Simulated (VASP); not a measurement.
# Pb (Fm-3m) in VASP: notebook, part 2 of 2

VASP 6.6.1. The steps go on from the part before.

**6. Single point, PBE**

INCAR

```
SYSTEM = Pb
PREC = Accurate ; ENCUT = 500
EDIFF = 1E-6 ; ISMEAR = 0
SIGMA = 0.1 ; LREAL = .FALSE.
LASPH = .TRUE. ; NELM = 120
ALGO = Normal ; ISIF = 2
LWAVE = .FALSE. ; LCHARG = .FALSE.
GGA = PE ; NBANDS = 13
GGA_COMPAT = .FALSE.
```

KPOINTS

```
Automatic mesh
0
G
  24 24 24
  0 0 0
```

POSCAR

```
Pb
1.0
    0.0000000000      2.4750200000      2.4750200000
    2.4750200000      0.0000000000      2.4750200000
    2.4750200000      2.4750200000      0.0000000000
Pb
1
Direct
    0.0000000000      0.0000000000      0.0000000000
```

Potentials or basis: VASP PAW PBE potentials, release 64 (Pb_d).

Run with:

```
$ cat potpaw_PBE.64/Pb_d/POTCAR > POTCAR
$ mpirun -np 1 vasp_std > vasp.out
```

OUTCAR:

```text
SYSTEM = Pb
   PREC = Accurate
   ENCUT = 500
   EDIFF = 1E-6
   ISMEAR = 0
   LREAL = .FALSE.
   LASPH = .TRUE.
   NELM = 120
   ISIF = 2
   GGA = PE

 ion  position               nearest neighbor table
   1  0.000  0.000  0.000-

  LATTYP: Found a face centered cubic cell.
 ALAT       =     4.9500400000

  Lattice vectors:

 A1 = (   0.0000000000,   2.4750200000,   2.4750200000)
 A2 = (   2.4750200000,   0.0000000000,   2.4750200000)
 A3 = (   2.4750200000,   2.4750200000,   0.0000000000)

[... 562 lines left out ...]
     13      18.8385      0.00000

 [... further k-points ...]

------------------------ aborting loop because EDIFF is reached ----------------------------------------

  FORCE on cell =-STRESS in cart. coord.  units (eV):
  Direction    XX          YY          ZZ          XY          YZ          ZX
  --------------------------------------------------------------------------------------
  -------------------------------------------------------------------------------------
  Total        0.4519453      0.4519453      0.4519453     -0.0000000     -0.0000000      0.0000000
  in kB       23.8797788     23.8797788     23.8797788     -0.0000000     -0.0000000      0.0000000
  external PRESSURE =      23.8797788 kB  Pullay stress =       0.0000000 kB

 VOLUME and BASIS-vectors are now :
 -----------------------------------------------------------------------------
  energy-cutoff  :      500.00
  volume of cell :       30.32
      direct lattice vectors                 reciprocal lattice vectors
     0.000000000  2.475020000  2.475020000    -0.202018570  0.202018570  0.202018570
     2.475020000  0.000000000  2.475020000     0.202018570 -0.202018570  0.202018570
     2.475020000  2.475020000  0.000000000     0.202018570  0.202018570 -0.202018570

 POSITION                                       TOTAL-FORCE (eV/Angst)
 -----------------------------------------------------------------------------------
      0.00000      0.00000      0.00000         0.000000     -0.000000      0.000000
 -----------------------------------------------------------------------------------
    total drift:                               -0.000000     -0.000000     -0.000000

  FREE ENERGIE OF THE ION-ELECTRON SYSTEM (eV)
  ---------------------------------------------------
  free  energy   TOTEN  =        -3.5522565007 eV

  energy  without entropy=       -3.5488805991  energy(sigma->0) =       -3.55056855
```

stdout:

```text
POSCAR found type information on POSCAR Pb
 POSCAR found :  1 types and       1 ions
 scaLAPACK will be used
 LDA part: xc-table for (Slater+PW92), standard interpolation
 POSCAR, INCAR and KPOINTS ok, starting setup
 FFT: planning ... GRIDC
 FFT: planning ... GRID_SOFT
 FFT: planning ... GRID
 WAVECAR not read
 entering main loop
```

Run time: 3.2 min. Hardware: 1 thread of Intel Xeon 8481C, shared host; peak memory 0.27 GiB.

Results:

- Free energy: -3.5523 eV
- Pressure: 2.4 GPa
- Band gap on the k mesh: zero (bands 7 and 8 overlap by 9.01 eV)

Levels at points of the mesh, in eV from the Fermi level:
```tsv
k point	band 3	band 4	band 5	band 6	band 7	band 8	band 9	band 10	band 11	band 12
(0.00, 0.00, 0.00)	-17.11	-16.97	-16.97	-11.79	7.38	7.38	7.38	9.72	11.30	12.45
(0.50, 0.00, 0.00)	-17.10	-16.84	-16.84	-8.17	-4.24	5.54	5.54	9.20	9.43	11.17
(0.50, 0.50, 0.00)	-16.85	-16.80	-16.80	-6.76	-3.31	2.01	2.01	5.34	6.61	18.22
```

Caveat: spin-orbit coupling is left out, which moves the levels of the heavy elements.

**7. Single point, PBE**

INCAR

```
ALGO = Normal ; EDIFF = 1E-6
ENCUT = 500 ; GGA = PE
GGA_COMPAT = False ; ISIF = 2
ISMEAR = 0 ; LASPH = True
LCHARG = False ; LREAL = False
LWAVE = False ; NBANDS = 13
NELM = 120 ; PREC = Accurate
SIGMA = 0.1
```

KPOINTS

```
k-points
0
Gamma
  12 12 12
```

POSCAR is that of step 6.

Potentials or basis: VASP PAW PBE potentials, release 64 (Pb_d).

Run with:

```
$ cat potpaw_PBE.64/Pb_d/POTCAR > POTCAR
$ mpirun -np 1 vasp_std > vasp.out
```

OUTCAR:

```text
EDIFF = 1E-6
   ENCUT = 500
   GGA = PE
   ISIF = 2
   ISMEAR = 0
   LASPH = True
   LREAL = False
   NELM = 120
   PREC = Accurate

 ion  position               nearest neighbor table
   1  0.000  0.000  0.000-

  LATTYP: Found a face centered cubic cell.
 ALAT       =     4.9500400000

  Lattice vectors:

 A1 = (   0.0000000000,   2.4750200000,   2.4750200000)
 A2 = (   2.4750200000,   0.0000000000,   2.4750200000)
 A3 = (   2.4750200000,   2.4750200000,   0.0000000000)

Analysis of symmetry for initial positions (statically):
=====================================================================
 Subroutine PRICEL returns:
 Original cell was already a primitive cell.

 Routine SETGRP: Setting up the symmetry group for a
 face centered cubic supercell.

 Subroutine GETGRP returns: Found 48 space group operations
 (whereof 48 operations were pure point group operations)
 out of a pool of 48 trial point group operations.

The static configuration has the point symmetry O_h .

Analysis of symmetry for dynamics (positions and initial velocities):
=====================================================================
 Subroutine PRICEL returns:
 Original cell was already a primitive cell.

 Routine SETGRP: Setting up the symmetry group for a
 face centered cubic supercell.

 Subroutine GETGRP returns: Found 48 space group operations
 (whereof 48 operations were pure point group operations)
 out of a pool of 48 trial point group operations.

The dynamic configuration has the point symmetry O_h .

 Subroutine INISYM returns: Found 48 space group operations
 (whereof 48 operations are pure point group operations),
 and found     1 'primitive' translations

----------------------------------------------------------------------------------------

                                     Primitive cell

  volume of cell :      30.3226

  direct lattice vectors                    reciprocal lattice vectors
     0.000000000  2.475020000  2.475020000    -0.202018570  0.202018570  0.202018570
     2.475020000  0.000000000  2.475020000     0.202018570 -0.202018570  0.202018570
     2.475020000  2.475020000  0.000000000     0.202018570  0.202018570 -0.202018570

  length of vectors
     3.500206851  3.500206851  3.500206851     0.349906427  0.349906427  0.349906427

  position of ions in fractional coordinates (direct lattice)
     0.000000000  0.000000000  0.000000000

  ion indices of the primitive-cell ions
   primitive index   ion index
                 1           1

----------------------------------------------------------------------------------------

 KPOINTS: k-points

Automatic generation of k-mesh.
 Grid dimensions read from file:
 generate k-points for:   12   12   12

 Generating k-lattice:

  Cartesian coordinates                     Fractional coordinates (reciprocal lattice)
    -0.016834881  0.016834881  0.016834881     0.083333333  0.000000000  0.000000000
     0.016834881 -0.016834881  0.016834881     0.000000000  0.083333333  0.000000000
     0.016834881  0.016834881 -0.016834881     0.000000000  0.000000000  0.083333333

  Length of vectors
     0.029158869  0.029158869  0.029158869

  Shift w.r.t. Gamma in fractional coordinates (k-lattice)
     0.000000000  0.000000000  0.000000000

 Subroutine IBZKPT returns following result:
 ===========================================

 Found     72 irreducible k-points:

 Following reciprocal coordinates:
            Coordinates               Weight
  0.000000  0.000000  0.000000      1.000000
  0.083333  0.000000  0.000000      8.000000
  0.166667  0.000000  0.000000      8.000000
  0.250000  0.000000  0.000000      8.000000
  0.333333  0.000000  0.000000      8.000000
  0.416667  0.000000  0.000000      8.000000
[... 16 lines left out ...]
  0.500000  0.166667  0.000000     24.000000
 -0.416667  0.166667  0.000000     24.000000
 [... further k-points ...]
   k-points           NKPTS =     72   k-points in BZ     NKDIM =     72   number of bands    NBANDS=     13
   number of dos      NEDOS =    301   number of ions     NIONS =      1
   total plane-waves  NPLWV =  21952
   dimension x,y,z NGX =    28 NGY =   28 NGZ =   28
   dimension x,y,z NGXF=    56 NGYF=   56 NGZF=   56
   ions per type =               1
   NGX,Y,Z   is equivalent  to a cutoff of  13.30, 13.30, 13.30 a.u.
   NGXF,Y,Z  is equivalent  to a cutoff of  26.60, 26.60, 26.60 a.u.
 SYSTEM =  unknown system
   PREC   = accura    normal or accurate (medium, high low for compatibility)
   ISTART =      0    job   : 0-new  1-cont  2-samecut
   ICHARG =      2    charge: 1-file 2-atom 10-const
   ISPIN  =      1    spin polarized calculation?
   LNONCOLLINEAR =      F non collinear calculations
   LSORBIT =      F    spin-orbit coupling
   LASPH  =      T    aspherical Exc in radial PAW
   ENCUT  =  500.0 eV  36.75 Ry    6.06 a.u.   6.38  6.38  6.38*2*pi/ulx,y,z
   NELM   =    120;   NELMIN=  2; NELMDL= -5     # of ELM steps
   EDIFF  = 0.1E-05   stopping-criterion for ELM
   LREAL  =      F    real-space projection
   EDIFFG = 0.1E-04   stopping-criterion for IOM
   NSW    =      0    number of steps for IOM
   IBRION =     -1    ionic relax: 0-MD 1-quasi-New 2-CG
   NFREE  =      0    steps in history (QN), initial steepest desc. (CG)
   ISIF   =      2    stress and relaxation
   ISYM   =      2    0-nonsym 1-usesym 2-fastsym
   POTIM  = 0.5000    time-step for ionic-motion
   TEBEG  =    0.0;   TEEND  =   0.0 temperature during run
   PSTRESS=    0.0 pullay stress
   NELECT =      14.0000    total number of electrons
   NUPDOWN=      -1.0000    fix difference up-down
   EMIN   =  10.00;   EMAX   =-10.00  energy-range for DOS
   EFERMI =   0.00;   METHOD = LEGACY
   ISMEAR =     0;   SIGMA  =   0.10  broadening in eV -4-tet -1-fermi 0-gaus
   EFERMI_NEDOS =   21; number of points for ismear=-14 and -15
   IALGO  =     38    algorithm
   IMIX   =      4    mixing-type and parameters
     AMIX     =   0.40;   BMIX     =  1.00
     AMIX_MAG =   1.60;   BMIX_MAG =  1.00
  volume/ion in A,a.u.               =      30.32       204.63
  Fermi-wavevector in a.u.,A,eV,Ry     =   1.265306  2.391081 21.782907  1.600999
  Thomas-Fermi vector in A             =   2.398566
   LORBIT       =      0    0 simple, 1 ext, 2 COOP (PROOUT), +10 PAW based schemes
   GGA     = PE    functional components
   LHFCALC =     F    Hartree Fock is set to
   AEXX    =    0.0000 exact exchange contribution
   IVDW    =     0    specifies the selected vdW correction
   LEPSILON=     F    determine dielectric tensor
   LRPA    =     F    only Hartree local field effects (RPA)
 non-spin polarized calculation
 Gauss-broadening in eV      SIGMA  =   0.10
  energy-cutoff  :      500.00
  volume of cell :       30.32
 maximum number of plane-waves:       785
 NGX is ok and might be reduce to    28

 number of electron      13.9999999 magnetization

 Free energy of the ion-electron system (eV)
  ---------------------------------------------------
  ext. energy  EPLUGINS =         0.00000000
  ---------------------------------------------------
  free energy    TOTEN  =        -3.53963458 eV

  energy without entropy =       -3.53322386  energy(sigma->0) =       -3.53642922

 E-fermi :   7.3254     XC(G=0): -10.1834

 val. band max:        7.3173771110   @ k =  -0.2500   0.0833   0.0000
 cond. band min:       7.3865697831   @ k =  -0.4167   0.4167   0.0833
 fundamental gap:      0.0691926721
 Fermi energy:         7.3254243862

 k-point     1 :       0.0000    0.0000    0.0000
  band No.  band energies     occupation
      1      -9.7843      2.00000
      2      -9.7843      2.00000
      3      -9.7843      2.00000
      4      -9.6444      2.00000
      5      -9.6444      2.00000
      6      -4.4702      2.00000
      7      14.7023      0.00000
      8      14.7023      0.00000
      9      14.7023      0.00000
     10      17.0464      0.00000
     11      18.6241      0.00000
     12      19.7682      0.00000
     13      19.7682      0.00000
[... 353 lines left out ...]
 k-point    24 :      -0.4167    0.1667    0.0000
  band No.  band energies     occupation
      1      -9.8043      2.00000
      2      -9.7479      2.00000
      3      -9.7134      2.00000
      4      -9.5628      2.00000
      5      -9.5274      2.00000
      6      -0.5605      2.00000
      7       3.7344      2.00000
      8       9.5102      0.00000
      9      12.0358      0.00000
     10      15.1168      0.00000
     11      19.1804      0.00000
     12      19.9745      0.00000
     13      22.3923      0.00000

 [... further k-points ...]

------------------------ aborting loop because EDIFF is reached ----------------------------------------

  FORCE on cell =-STRESS in cart. coord.  units (eV):
  Direction    XX          YY          ZZ          XY          YZ          ZX
  --------------------------------------------------------------------------------------
  -------------------------------------------------------------------------------------
  Total        0.4979559      0.4979559      0.4979559     -0.0000000      0.0000000     -0.0000000
  in kB       26.3108752     26.3108752     26.3108752     -0.0000000      0.0000000     -0.0000000
  external PRESSURE =      26.3108752 kB  Pullay stress =       0.0000000 kB

 VOLUME and BASIS-vectors are now :
 -----------------------------------------------------------------------------
  energy-cutoff  :      500.00
  volume of cell :       30.32
      direct lattice vectors                 reciprocal lattice vectors
     0.000000000  2.475020000  2.475020000    -0.202018570  0.202018570  0.202018570
     2.475020000  0.000000000  2.475020000     0.202018570 -0.202018570  0.202018570
     2.475020000  2.475020000  0.000000000     0.202018570  0.202018570 -0.202018570

 POSITION                                       TOTAL-FORCE (eV/Angst)
 -----------------------------------------------------------------------------------
      0.00000      0.00000      0.00000         0.000000      0.000000      0.000000
 -----------------------------------------------------------------------------------
    total drift:                               -0.000000     -0.000000     -0.000000

  FREE ENERGIE OF THE ION-ELECTRON SYSTEM (eV)
  ---------------------------------------------------
  free  energy   TOTEN  =        -3.5396345828 eV

  energy  without entropy=       -3.5332238583  energy(sigma->0) =       -3.53642922
```

stdout:

```text
POSCAR found type information on POSCAR Pb
 POSCAR found :  1 types and       1 ions
 scaLAPACK will be used
 LDA part: xc-table for (Slater+PW92), standard interpolation
 POSCAR, INCAR and KPOINTS ok, starting setup
 FFT: planning ... GRIDC
 FFT: planning ... GRID_SOFT
 FFT: planning ... GRID
 WAVECAR not read
 entering main loop
```

Wall time 21 s (1 thread of Intel Xeon (Emerald Rapids), shared host); peak memory 0.17 GiB.

Results:

* Free energy: -3.5396 eV
* Pressure: 2.6 GPa
* Band gap on the k mesh: zero (bands 7 and 8 overlap by 8.96 eV)

Levels at points of the mesh, in eV from the Fermi level:
```csv
k point,band 3,band 4,band 5,band 6,band 7,band 8,band 9,band 10,band 11,band 12
"(0.00, 0.00, 0.00)",-17.11,-16.97,-16.97,-11.80,7.38,7.38,7.38,9.72,11.30,12.44
"(0.50, 0.00, 0.00)",-17.10,-16.84,-16.84,-8.17,-4.25,5.54,5.54,9.20,9.42,11.16
"(0.50, 0.50, 0.00)",-16.85,-16.80,-16.80,-6.76,-3.31,2.01,2.01,5.34,6.61,18.21
```

Caveat: spin-orbit coupling is left out, which moves the levels of the heavy elements.

**8. The runs side by side**

| k mesh | gap on the mesh (eV) | pressure (GPa) |
| --- | --- | --- |
| 14 × 14 × 14 | none | 2.4 |
| 10 × 10 × 10 | none | 2.1 |
| 12 × 12 × 12 | none | 2.6 |
| 20 × 20 × 20 | none | 2.3 |
| 24 × 24 × 24 | none | 2.4 |

Alike in all rows: task single point; level PBE; potentials or basis VASP PAW PBE potentials, release 64 (Pb_d); no spin polarisation; cell as given; cutoff (eV) 500; smearing gaussian 0.1 eV.

Caveats: spin-orbit coupling is left out, which moves the levels of the heavy elements.

Absolute energies hang on the potentials; compare differences alone.

The gap in the log of VASP goes by the Fermi energy; the results here count the filled bands.